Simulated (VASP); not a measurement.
# SnO (rocksalt type) (Fm-3m) in VASP: a series of runs

SnO (rocksalt type) is run at these levels: PBE; tasks: electric field gradients.

All numbers are computed with VASP 6.6.1; they aren't measurements. Logs are shortened: lines on timing, memory, paths and dates and some standing lists are left out, and cuts for length are marked.

**1. The cell of the first run**

The structure is cubic, space group Fm-3m (No. 225). The conventional cell has a = 5.075 Å, b = 5.075 Å, c = 5.075 Å, α = 90.00°, β = 90.00°, γ = 90.00°. Within 3.3 Å of Sn (site symmetry m-3m) lie 6 O at 2.54 Å. O (site symmetry m-3m) has 6 Sn at 2.54 Å within 3.3 Å.

**2. Electric field gradients, PBE (volume scaled by 0.975)**

Contents of INCAR:

```
PREC = Accurate ; ENCUT = 520
EDIFF = 1E-8 ; ISMEAR = -1
SIGMA = 0.03 ; LREAL = F
LASPH = T ; NELM = 80
ALGO = Normal ; ISIF = 2
LWAVE = F ; LCHARG = F
GGA = PE ; LEFG = T
NBANDS = 17
```

Contents of KPOINTS:

```
regular mesh
0
Gamma
  14 14 14
```

Contents of POSCAR:

```
SnO
1.0
    0.0000000000      2.5374772021      2.5374772021
    2.5374772021      0.0000000000      2.5374772021
    2.5374772021      2.5374772021      0.0000000000
Sn O
1 1
Direct
    0.0000000000      0.0000000000      0.0000000000
    0.5000000000      0.5000000000      0.5000000000
```

Potentials or basis: VASP PAW PBE potentials, release 64 (Sn_d, O).

Started as:

```sh
$ cat potpaw_PBE.64/Sn_d/POTCAR potpaw_PBE.64/O/POTCAR > POTCAR
$ mpirun -np 1 vasp_std > vasp.out
```

OUTCAR:

```text
PREC = Accurate
   ENCUT = 520
   EDIFF = 1E-8
   ISMEAR = -1
   LREAL = F
   LASPH = T
   NELM = 80
   ISIF = 2
   GGA = PE

 ion  position               nearest neighbor table
   1  0.000  0.000  0.000-   2 2.54   2 2.54   2 2.54   2 2.54   2 2.54   2 2.54
   2  0.500  0.500  0.500-   1 2.54   1 2.54   1 2.54   1 2.54   1 2.54   1 2.54

  LATTYP: Found a face centered cubic cell.
 ALAT       =     5.0749544042

  Lattice vectors:

 A1 = (   0.0000000000,   2.5374772021,   2.5374772021)
 A2 = (   2.5374772021,   0.0000000000,   2.5374772021)
 A3 = (   2.5374772021,   2.5374772021,   0.0000000000)

Analysis of symmetry for initial positions (statically):
=====================================================================
 Subroutine PRICEL returns:
 Original cell was already a primitive cell.

 Routine SETGRP: Setting up the symmetry group for a
 face centered cubic supercell.

 Subroutine GETGRP returns: Found 48 space group operations
 (whereof 48 operations were pure point group operations)
 out of a pool of 48 trial point group operations.

The static configuration has the point symmetry O_h .

Analysis of symmetry for dynamics (positions and initial velocities):
=====================================================================
 Subroutine PRICEL returns:
 Original cell was already a primitive cell.

 Routine SETGRP: Setting up the symmetry group for a
 face centered cubic supercell.

 Subroutine GETGRP returns: Found 48 space group operations
 (whereof 48 operations were pure point group operations)
 out of a pool of 48 trial point group operations.

The dynamic configuration has the point symmetry O_h .

 Subroutine INISYM returns: Found 48 space group operations
 (whereof 48 operations are pure point group operations),
 and found     1 'primitive' translations

----------------------------------------------------------------------------------------

                                     Primitive cell

  volume of cell :      32.6766

  direct lattice vectors                    reciprocal lattice vectors
     0.000000000  2.537477202  2.537477202    -0.197046105  0.197046105  0.197046105
     2.537477202  0.000000000  2.537477202     0.197046105 -0.197046105  0.197046105
     2.537477202  2.537477202  0.000000000     0.197046105  0.197046105 -0.197046105

[... 114 lines left out ...]
 non-spin polarized calculation
  energy-cutoff  :      520.00
  volume of cell :       32.68
 maximum number of plane-waves:       903
   NGX = 13   NGY = 13   NGZ = 13

 number of electron      19.9999991 magnetization

 Free energy of the ion-electron system (eV)
  ---------------------------------------------------
  ext. energy  EPLUGINS =         0.00000000
  ---------------------------------------------------
  free energy    TOTEN  =       -10.46632092 eV

  energy without entropy =      -10.46571502  energy(sigma->0) =      -10.46601797

 E-fermi :   7.9875     XC(G=0): -10.8397

 val. band max:        7.9438430062   @ k =  -0.4286   0.1429   0.0000
 cond. band min:       8.0388831738   @ k =  -0.4286   0.1429   0.0000
 fundamental gap:      0.0950401676
 Fermi energy:         7.9874600805

 k-point     1 :       0.0000    0.0000    0.0000
  band No.  band energies     occupation
      1     -13.6868      2.00000
      2     -13.6868      2.00000
      3     -13.6868      2.00000
      4     -13.6192      2.00000
      5     -13.6192      2.00000
      6     -10.8568      2.00000
[... 457 lines left out ...]
      4     -13.6474      2.00000
      5     -13.6025      2.00000
      6     -10.4644      2.00000
[... 9 lines left out ...]
     16      21.5298      0.00000
     17      23.9432      0.00000

 [... further k-points ...]
[... 5 lines left out ...]
  --------------------------------------------------------------------------------------
  -------------------------------------------------------------------------------------
  Total        0.5049928      0.5049928      0.5049928      0.0000000      0.0000000      0.0000000
  in kB       24.7604962     24.7604962     24.7604962      0.0000000      0.0000000      0.0000000
  external PRESSURE =      24.7604962 kB  Pullay stress =       0.0000000 kB

 VOLUME and BASIS-vectors are now :
 -----------------------------------------------------------------------------
  energy-cutoff  :      520.00
  volume of cell :       32.68
      direct lattice vectors                 reciprocal lattice vectors
     0.000000000  2.537477202  2.537477202    -0.197046105  0.197046105  0.197046105
     2.537477202  0.000000000  2.537477202     0.197046105 -0.197046105  0.197046105
     2.537477202  2.537477202  0.000000000     0.197046105  0.197046105 -0.197046105

 POSITION                                       TOTAL-FORCE (eV/Angst)
 -----------------------------------------------------------------------------------
      0.00000      0.00000      0.00000        -0.000000      0.000000     -0.000000
      2.53748      2.53748      2.53748         0.000000     -0.000000      0.000000
 -----------------------------------------------------------------------------------
    total drift:                                0.000000      0.000000      0.000000

  FREE ENERGIE OF THE ION-ELECTRON SYSTEM (eV)
  ---------------------------------------------------
  free  energy   TOTEN  =       -10.4663209222 eV

  energy  without entropy=      -10.4657150216  energy(sigma->0) =      -10.46601797

 Electric field gradients (V/A^2)
---------------------------------------------------------------------
 ion       V_xx      V_yy      V_zz      V_xy      V_xz      V_yz
---------------------------------------------------------------------
   1       0.000     0.000     0.000     0.001     0.001     0.001
   2       0.000     0.000    -0.000    -0.002    -0.002    -0.002
---------------------------------------------------------------------

 Electric field gradients after diagonalization (V/A^2)
 (convention: |V_zz| > |V_xx| > |V_yy|)
----------------------------------------------------------------------
 ion       V_xx      V_yy      V_zz     asymmetry (V_yy - V_xx)/ V_zz
----------------------------------------------------------------------
   1      -0.001    -0.001     0.002       0.000
   2       0.002     0.002    -0.003       0.000
----------------------------------------------------------------------

           NMR quadrupolar parameters

 Cq : quadrupolar parameter    Cq=e*Q*V_zz/h
 eta: asymmetry parameters     (V_yy - V_xx)/ V_zz
 Q  : nuclear electric quadrupole moment in mb (millibarn)
----------------------------------------------------------------------
 ion       Cq(MHz)       eta       Q (mb)
----------------------------------------------------------------------
   1       0.000       0.000       1.000
   2      -0.000       0.000       1.000
----------------------------------------------------------------------
```

Run time: 44 s. Hardware: 1 thread of Intel Xeon 6975P-C (Granite Rapids), shared host; peak memory 0.18 GiB.

Results:

```
Free energy            : -10.4663 eV
Pressure               : 2.5 GPa
Band gap on the k mesh : 0.10 eV, direct
```

Caveat: the cell differs from its parent crystal (volume scaled by 0.975); without QUAD_EFG the Cq values of the log hold for a quadrupole moment of 1 mb, not for the nuclei; spin-orbit coupling is left out, which moves the levels of the heavy elements. A k mesh can miss the band edges.

**3. Electric field gradients, PBE**

This run uses another cell than the first one, of 16.76 Å³/atom, 1.026 times its volume.

Contents of INCAR:

```
SYSTEM = SnO
PREC = Accurate
ENCUT = 520
EDIFF = 1E-8
ISMEAR = -1
SIGMA = 0.03
LREAL = .FALSE.
LASPH = .TRUE.
NELM = 60
ALGO = Normal
ISIF = 2
LWAVE = .FALSE.
LCHARG = .FALSE.
GGA = PE
LEFG = .TRUE.
NBANDS = 17
```

Contents of KPOINTS:

```
Automatic mesh
0
G
  14 14 14
  0 0 0
```

Contents of POSCAR:

```
SnO
1.0
    0.0000000000      2.5589822715      2.5589822715
    2.5589822715      0.0000000000      2.5589822715
    2.5589822715      2.5589822715      0.0000000000
Sn O
1 1
Direct
    0.0000000000      0.0000000000      0.0000000000
    0.5000000000      0.5000000000      0.5000000000
```

Potentials or basis: VASP PAW PBE potentials, release 64 (Sn_d, O).

Started as:

```sh
$ cat potpaw_PBE.64/Sn_d/POTCAR potpaw_PBE.64/O/POTCAR > POTCAR
$ mpirun -np 1 vasp_std > vasp.out
```

OUTCAR:

```text
SYSTEM = SnO
   PREC = Accurate
   ENCUT = 520
   EDIFF = 1E-8
   ISMEAR = -1
   LREAL = .FALSE.
   LASPH = .TRUE.
   NELM = 60
   ISIF = 2
   GGA = PE

 ion  position               nearest neighbor table
   1  0.000  0.000  0.000-   2 2.56   2 2.56   2 2.56   2 2.56   2 2.56   2 2.56
   2  0.500  0.500  0.500-   1 2.56   1 2.56   1 2.56   1 2.56   1 2.56   1 2.56

  LATTYP: Found a face centered cubic cell.
 ALAT       =     5.1179645430

  Lattice vectors:

 A1 = (   0.0000000000,   2.5589822715,   2.5589822715)
[... 692 lines left out ...]
  ---------------------------------------------------
  free  energy   TOTEN  =       -10.4735340694 eV

  energy  without entropy=      -10.4729488548  energy(sigma->0) =      -10.47324146

 Electric field gradients (V/A^2)
---------------------------------------------------------------------
 ion       V_xx      V_yy      V_zz      V_xy      V_xz      V_yz
---------------------------------------------------------------------
   1       0.000    -0.000    -0.000     0.002     0.002     0.002
   2       0.000    -0.000    -0.000    -0.001    -0.001    -0.001
---------------------------------------------------------------------

 Electric field gradients after diagonalization (V/A^2)
 (convention: |V_zz| > |V_xx| > |V_yy|)
----------------------------------------------------------------------
 ion       V_xx      V_yy      V_zz     asymmetry (V_yy - V_xx)/ V_zz
----------------------------------------------------------------------
   1      -0.002    -0.002     0.003       0.000
   2       0.001     0.001    -0.002       0.000
----------------------------------------------------------------------

           NMR quadrupolar parameters

 Cq : quadrupolar parameter    Cq=e*Q*V_zz/h
 eta: asymmetry parameters     (V_yy - V_xx)/ V_zz
 Q  : nuclear electric quadrupole moment in mb (millibarn)
----------------------------------------------------------------------
 ion       Cq(MHz)       eta       Q (mb)
----------------------------------------------------------------------
   1       0.000       0.000       1.000
   2      -0.000       0.000       1.000
----------------------------------------------------------------------
```

Wall time 54 s (1 thread of Intel Xeon 6975P-C (Granite Rapids), shared host); peak memory 0.19 GiB.

Results:

| Item | Value |
| --- | --- |
| Free energy | -10.4735 eV |
| Pressure | 0.0 GPa |
| Band gap on the k mesh | 0.12 eV, indirect (least direct gap 0.14 eV) |

Levels at points of the mesh, in eV from the valence-band top:
| k point | band 8 | band 9 | band 10 | band 11 | band 12 | band 13 |
| --- | --- | --- | --- | --- | --- | --- |
| (0.00, 0.00, 0.00) | -3.22 | -3.22 | -3.22 | 7.49 | 7.49 | 7.49 |
| (0.50, 0.00, 0.00) | -3.03 | -3.03 | -0.80 | 0.63 | 4.22 | 4.22 |
| (0.50, 0.50, 0.00) | -4.73 | -4.29 | -4.29 | 3.45 | 5.13 | 5.68 |

Caveat: without QUAD_EFG the Cq values of the log hold for a quadrupole moment of 1 mb, not for the nuclei; spin-orbit coupling is left out, which moves the levels of the heavy elements. A k mesh can miss the band edges.

[end of part 1 of 2]
